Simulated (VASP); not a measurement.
# NaCu2HgS4 (Ama2) in VASP: single point with PBE

Aim: the single point of NaCu2HgS4 with PBE.

Everything below comes from runs of VASP 6.6.1. Logs are shortened: lines on timing, memory, paths and dates and some standing lists are left out, and cuts for length are marked.

## (1) The cell of the first run

Symmetry: Ama2, No. 40, orthorhombic system. The conventional cell has a = 7.472 Å, b = 18.476 Å, c = 5.571 Å, α = 90.00°, β = 90.00°, γ = 90.00°. Within 3.0 Å of Hg (site symmetry m) lie 4 S at 2.29 to 2.34 Å and 4 Cu at 2.79 Å. Cu (site symmetry m) has 4 S at 2.35 to 2.36 Å and 2 Hg at 2.79 Å within 3.1 Å. Cu (site symmetry 2) has 4 S at 2.34 to 2.36 Å and 2 Hg at 2.79 Å within 3.1 Å. Within 3.1 Å of S (site symmetry m) lie 1 Hg at 2.34 Å and 3 Cu at 2.35 to 2.36 Å. S (site symmetry 1) has 1 Hg at 2.31 Å and 2 Cu at 2.34 to 2.35 Å within 3.1 Å. Within 3.0 Å of S (site symmetry m) lie 1 Hg at 2.29 Å and 1 Cu at 2.36 Å. Na (site symmetry m) has 11 S at 3.43 to 4.33 Å and 3 Hg at 4.06 to 4.19 Å and 5 Cu at 4.13 to 4.21 Å within 4.5 Å.

## (2) Single point, PBE

File INCAR:

```
PREC = Accurate
ENCUT = 520
EDIFF = 1E-6
ISMEAR = 1
SIGMA = 0.0368
LREAL = Auto
LASPH = True
NELM = 60
ALGO = Normal
ISIF = 2
LWAVE = False
LCHARG = True
GGA = PE
LELF = True
LVHAR = True
NBANDS = 79
```

File KPOINTS:

```
regular mesh
0
Gamma
  4 5 5
```

File POSCAR:

```
NaCu2HgS4
1.0
   -7.4717860000      0.0000000000      0.0000000000
    0.0000000000      0.0000000000      5.5710510000
    0.0000000000      9.2378360000      2.7855260000
Hg Cu S Na
2 4 8 2
Direct
    0.7500000000      0.8638000000      0.7756000000
    0.2500000000      0.6394000000      0.2244000000
    0.7500000000      0.3578000000      0.7884000000
    0.2500000000      0.1462000000      0.2116000000
    0.5000000000      0.7280000000      0.0000000000
    0.0000000000      0.7280000000      0.0000000000
    0.7500000000      0.9936000000      0.9860000000
    0.2500000000      0.9796000000      0.0140000000
    0.4995000000      0.6160000000      0.7842000000
    0.5005000000      0.4002000000      0.2158000000
    0.0005000000      0.6160000000      0.7842000000
    0.9995000000      0.4002000000      0.2158000000
    0.7500000000      0.2150000000      0.5802000000
    0.2500000000      0.7952000000      0.4198000000
    0.7500000000      0.8259000000      0.3614000000
    0.2500000000      0.1873000000      0.6386000000
```

Potentials or basis: VASP PAW PBE potentials, release 64 (Hg, Cu, S, Na_pv).

Launch:

```bash
> cat potpaw_PBE.64/Hg/POTCAR potpaw_PBE.64/Cu/POTCAR potpaw_PBE.64/S/POTCAR potpaw_PBE.64/Na_pv/POTCAR > POTCAR
> mpirun -np 1 vasp_std > vasp.out
```

OUTCAR:

```text
PREC = Accurate
   ENCUT = 520
   EDIFF = 1E-6
   ISMEAR = 1
   LREAL = Auto
   LASPH = True
   NELM = 60
   ISIF = 2
   GGA = PE

 ion  position               nearest neighbor table
   1  0.750  0.864  0.776-  13 2.29  11 2.31   9 2.31   7 2.34   3 2.79   3 2.79   6 2.79   5 2.79

   2  0.250  0.639  0.224-  14 2.29  12 2.31  10 2.31   8 2.34   4 2.79   4 2.79   5 2.79   6 2.79

   3  0.750  0.358  0.788-   7 2.35   9 2.35  11 2.35  13 2.36   1 2.79   1 2.79
   4  0.250  0.146  0.212-   8 2.35  10 2.35  12 2.35  14 2.36   2 2.79   2 2.79
   5  0.500  0.728  0.000-  10 2.34   9 2.34   7 2.36   8 2.36   1 2.79   2 2.79
   6  0.000  0.728  0.000-  12 2.34  11 2.34   7 2.36   8 2.36   1 2.79   2 2.79
   7  0.750  0.994  0.986-   1 2.34   3 2.35   5 2.36   6 2.36
   8  0.250  0.980  0.014-   2 2.34   4 2.35   5 2.36   6 2.36
   9  0.499  0.616  0.784-   1 2.31   5 2.34   3 2.35
  10  0.501  0.400  0.216-   2 2.31   5 2.34   4 2.35
  11  0.001  0.616  0.784-   1 2.31   6 2.34   3 2.35
  12  0.999  0.400  0.216-   2 2.31   6 2.34   4 2.35
  13  0.750  0.215  0.580-   1 2.29   3 2.36
  14  0.250  0.795  0.420-   2 2.29   4 2.36
  15  0.750  0.826  0.361-
  16  0.250  0.187  0.639-

  LATTYP: Found a base centered orthorhombic cell.
 ALAT       =     5.5710510000
 B/A-ratio  =     3.3163710043
 C/A-ratio  =     1.3411806857

  Lattice vectors:

 A1 = (   0.0000000000,  -9.2378360000,   2.7855250000)
 A2 = (   0.0000000000,   9.2378360000,   2.7855260000)
 A3 = (  -7.4717860000,   0.0000000000,   0.0000000000)

Analysis of symmetry for initial positions (statically):
=====================================================================
 Subroutine PRICEL returns:
 Original cell was already a primitive cell.

 Routine SETGRP: Setting up the symmetry group for a
 base centered orthorhombic supercell.

 Subroutine GETGRP returns: Found  4 space group operations
 (whereof  2 operations were pure point group operations)
 out of a pool of  8 trial point group operations.

The static configuration has the point symmetry C_2 .
 The point group associated with its full space group is C_2v.

Analysis of symmetry for dynamics (positions and initial velocities):
=====================================================================
 Subroutine PRICEL returns:
 Original cell was already a primitive cell.

 Routine SETGRP: Setting up the symmetry group for a
 base centered orthorhombic supercell.

 Subroutine GETGRP returns: Found  4 space group operations
 (whereof  2 operations were pure point group operations)
 out of a pool of  8 trial point group operations.

The dynamic configuration has the point symmetry C_2 .
 The point group associated with its full space group is C_2v.

 Subroutine INISYM returns: Found  4 space group operations
 (whereof  2 operations are pure point group operations),
 and found     1 'primitive' translations

----------------------------------------------------------------------------------------

                                     Primitive cell

  volume of cell :     384.5314

  direct lattice vectors                    reciprocal lattice vectors
    -7.471786000  0.000000000  0.000000000    -0.133836810  0.000000000  0.000000000
     0.000000000  0.000000000  5.571051000     0.000000000 -0.054125240  0.179499344
     0.000000000  9.237836000  2.785526000     0.000000000  0.108250460  0.000000000

  length of vectors
     7.471786000  5.571051000  9.648666699     0.133836810  0.187482149  0.108250460

  position of ions in fractional coordinates (direct lattice)
     0.750000000  0.863800000  0.775600000
     0.250000000  0.639400000  0.224400000
     0.750000000  0.357800000  0.788400000
     0.250000000  0.146200000  0.211600000
     0.500000000  0.728000000  0.000000000
     0.000000000  0.728000000  0.000000000
[... 8 lines left out ...]
     0.750000000  0.825900000  0.361400000
     0.250000000  0.187300000  0.638600000

  ion indices of the primitive-cell ions
   primitive index   ion index
                 1           1
                 2           2
                 3           3
                 4           4
                 5           5
                 6           6
[... 8 lines left out ...]
                15          15
                16          16

----------------------------------------------------------------------------------------

 KPOINTS: regular mesh

Automatic generation of k-mesh.
 Grid dimensions read from file:
 generate k-points for:    4    5    5

 Generating k-lattice:

  Cartesian coordinates                     Fractional coordinates (reciprocal lattice)
    -0.033459202  0.000000000  0.000000000     0.250000000  0.000000000  0.000000000
     0.000000000 -0.010825048  0.035899869     0.000000000  0.200000000  0.000000000
     0.000000000  0.021650092  0.000000000     0.000000000  0.000000000  0.200000000

  Length of vectors
     0.033459202  0.037496430  0.021650092

  Shift w.r.t. Gamma in fractional coordinates (k-lattice)
     0.000000000  0.000000000  0.000000000

 Subroutine IBZKPT returns following result:
 ===========================================

 Found     27 irreducible k-points:

 Following reciprocal coordinates:
            Coordinates               Weight
  0.000000  0.000000  0.000000      1.000000
  0.250000  0.000000  0.000000      2.000000
  0.500000  0.000000  0.000000      1.000000
  0.000000  0.200000  0.000000      4.000000
  0.250000  0.200000  0.000000      8.000000
  0.500000  0.200000  0.000000      4.000000
[... 16 lines left out ...]
  0.250000  0.000000  0.400000      4.000000
  0.500000  0.000000  0.400000      2.000000
 [... further k-points ...]
   k-points           NKPTS =     27   k-points in BZ     NKDIM =     27   number of bands    NBANDS=     79
   number of dos      NEDOS =    301   number of ions     NIONS =     16
   total plane-waves  NPLWV = 169344
   dimension x,y,z NGX =    56 NGY =   42 NGZ =   72
   dimension x,y,z NGXF=   112 NGYF=   84 NGZF=  144
   ions per type =               2   4   8   2
   NGX,Y,Z   is equivalent  to a cutoff of  12.46, 12.53, 12.41 a.u.
   NGXF,Y,Z  is equivalent  to a cutoff of  24.92, 25.07, 24.81 a.u.
 SYSTEM =  unknown system
   PREC   = accura    normal or accurate (medium, high low for compatibility)
   ISTART =      0    job   : 0-new  1-cont  2-samecut
   ICHARG =      2    charge: 1-file 2-atom 10-const
   ISPIN  =      1    spin polarized calculation?
   LNONCOLLINEAR =      F non collinear calculations
   LSORBIT =      F    spin-orbit coupling
   LASPH  =      T    aspherical Exc in radial PAW
   ENCUT  =  520.0 eV  38.22 Ry    6.18 a.u.  13.89 10.36 17.94*2*pi/ulx,y,z
   NELM   =     60;   NELMIN=  2; NELMDL= -5     # of ELM steps
   EDIFF  = 0.1E-05   stopping-criterion for ELM
   LREAL  =      T    real-space projection
   EDIFFG = 0.1E-04   stopping-criterion for IOM
   NSW    =      0    number of steps for IOM
   IBRION =     -1    ionic relax: 0-MD 1-quasi-New 2-CG
   NFREE  =      0    steps in history (QN), initial steepest desc. (CG)
   ISIF   =      2    stress and relaxation
   ISYM   =      2    0-nonsym 1-usesym 2-fastsym
   POTIM  = 0.5000    time-step for ionic-motion
   TEBEG  =    0.0;   TEEND  =   0.0 temperature during run
   PSTRESS=    0.0 pullay stress
   NELECT =     130.0000    total number of electrons
   NUPDOWN=      -1.0000    fix difference up-down
   EMIN   =  10.00;   EMAX   =-10.00  energy-range for DOS
   EFERMI =   0.00;   METHOD = LEGACY
   ISMEAR =     1;   SIGMA  =   0.04  broadening in eV -4-tet -1-fermi 0-gaus
   EFERMI_NEDOS =   21; number of points for ismear=-14 and -15
   IALGO  =     38    algorithm
   IMIX   =      4    mixing-type and parameters
     AMIX     =   0.40;   BMIX     =  1.00
     AMIX_MAG =   1.60;   BMIX_MAG =  1.00
  volume/ion in A,a.u.               =      24.03       162.18
  Fermi-wavevector in a.u.,A,eV,Ry     =   1.140456  2.155150 17.696292  1.300641
  Thomas-Fermi vector in A             =   2.277158
   LORBIT       =      0    0 simple, 1 ext, 2 COOP (PROOUT), +10 PAW based schemes
   GGA     = PE    functional components
   LHFCALC =     F    Hartree Fock is set to
   AEXX    =    0.0000 exact exchange contribution
   IVDW    =     0    specifies the selected vdW correction
   LEPSILON=     F    determine dielectric tensor
   LRPA    =     F    only Hartree local field effects (RPA)
 non-spin polarized calculation
 Methfessel and Paxton  Order N= 1 SIGMA  =   0.04
  energy-cutoff  :      520.00
  volume of cell :      384.53
 maximum number of plane-waves:     10392
 NGX is ok and might be reduce to    56

 number of electron     130.0000014 magnetization

 Free energy of the ion-electron system (eV)
  ---------------------------------------------------
  ext. energy  EPLUGINS =         0.00000000
  ---------------------------------------------------
  free energy    TOTEN  =       -48.87382544 eV

  energy without entropy =      -48.87502880  energy(sigma->0) =      -48.87422656

 E-fermi :   1.9702     XC(G=0):  -8.5561

 val. band max:        1.9694201924   @ k =   0.2500   0.0000   0.0000
 cond. band min:       1.9784187557   @ k =   0.2500   0.4000   0.2000
 fundamental gap:      0.0089985632
 Fermi energy:         1.9701710801

 k-point     1 :       0.0000    0.0000    0.0000
  band No.  band energies     occupation
      1     -22.3519      2.00000
      2     -22.3518      2.00000
      3     -22.3461      2.00000
      4     -22.3460      2.00000
      5     -22.3321      2.00000
      6     -22.3320      2.00000
[... 69 lines left out ...]
     76       7.0023      0.00000
     77       7.0486      0.00000

 k-point     2 :       0.2500    0.0000    0.0000
  band No.  band energies     occupation
      1     -22.3519      2.00000
      2     -22.3518      2.00000
      3     -22.3461      2.00000
      4     -22.3460      2.00000
      5     -22.3321      2.00000
      6     -22.3320      2.00000
[... 69 lines left out ...]
     76       6.9775      0.00000
     77       7.2757      0.00000
[... 1678 lines left out ...]
     76       7.0503      0.00000
     77       7.4946      0.00000

 k-point    24 :       0.5000    0.0000    0.4000
  band No.  band energies     occupation
      1     -22.3518      2.00000
      2     -22.3518      2.00000
      3     -22.3461      2.00000
      4     -22.3461      2.00000
      5     -22.3320      2.00000
      6     -22.3320      2.00000
[... 69 lines left out ...]
     76       7.3978      0.00000
     77       7.4445      0.00000

 [... further k-points ...]

 [bands above 77 left out]

------------------------ aborting loop because EDIFF is reached ----------------------------------------

  FORCE on cell =-STRESS in cart. coord.  units (eV):
  Direction    XX          YY          ZZ          XY          YZ          ZX
  --------------------------------------------------------------------------------------
  -------------------------------------------------------------------------------------
  Total       11.5814715     11.2823515     13.6453034      0.0000000      0.0000006      0.0000000
  in kB       48.2550221     47.0087175     56.8541241      0.0000000      0.0000025      0.0000000
  external PRESSURE =      50.7059546 kB  Pullay stress =       0.0000000 kB

 VOLUME and BASIS-vectors are now :
 -----------------------------------------------------------------------------
  energy-cutoff  :      520.00
  volume of cell :      384.53
      direct lattice vectors                 reciprocal lattice vectors
    -7.471786000  0.000000000  0.000000000    -0.133836810  0.000000000  0.000000000
     0.000000000  0.000000000  5.571051000     0.000000000 -0.054125240  0.179499344
     0.000000000  9.237836000  2.785526000     0.000000000  0.108250460  0.000000000

 POSITION                                       TOTAL-FORCE (eV/Angst)
 -----------------------------------------------------------------------------------
     -5.60384      7.16487      6.97273         0.000000     -1.445000      0.138031
     -1.86795      2.07297      4.18720         0.000000      1.445000      0.138031
     -5.60384      7.28311      4.18943         0.000000     -0.252963     -0.003912
     -1.86795      1.95473      1.40390         0.000000      0.252963     -0.003912
     -3.73589      0.00000      4.05573         0.000000     -0.000000     -0.131371
      0.00000      0.00000      4.05573         0.000000     -0.000000     -0.131371
[... 8 lines left out ...]
     -5.60384      3.33855      5.60782         0.000000      0.042374      0.009412
     -1.86795      5.89928      2.82229         0.000000     -0.042374      0.009412
 -----------------------------------------------------------------------------------
    total drift:                               -0.000000      0.000006      0.002378

  FREE ENERGIE OF THE ION-ELECTRON SYSTEM (eV)
  ---------------------------------------------------
  free  energy   TOTEN  =       -48.8738254399 eV

  energy  without entropy=      -48.8750287981  energy(sigma->0) =      -48.87422656
```

Run time: 38 min. Hardware: 1 thread of Oxide Virtual Turin-like, shared host; peak memory 0.71 GiB.

Results:

```yaml
Free_energy: -48.8738 eV
Pressure: 5.1 GPa
Largest_force: 2.717 eV/Å
Band_gap_on_the_k_mesh: zero (bands 65 and 66 overlap by 0.27 eV)
```

Forces in eV/Å, atoms in the order of the input:
```
Hg   0.000 -1.445  0.138
Hg   0.000  1.445  0.138
Cu   0.000 -0.253 -0.004
Cu   0.000  0.253 -0.004
Cu   0.000  0.000 -0.131
Cu   0.000  0.000 -0.131
S    0.000  2.361  1.345
S    0.000 -2.361  1.345
S    2.029  0.525 -1.642
S   -2.029 -0.525 -1.642
S   -2.029  0.525 -1.642
S    2.029 -0.525 -1.642
S    0.000 -1.756  1.927
S    0.000  1.756  1.927
Na   0.000  0.042  0.009
Na   0.000 -0.042  0.009
```

Stress tensor (GPa, compression positive):
```
4.83 0.00 0.00
0.00 4.70 0.00
0.00 0.00 5.69
```

Caveat: the cell stands under pressure; spin-orbit coupling is left out, which moves the levels of the heavy elements; forces of over 1 eV/Å act on the atoms, so gaps and moduli don't describe the material at rest. With open d or f shells a metallic result of PBE can be an artefact of self-interaction; +U or a hybrid may open a gap.
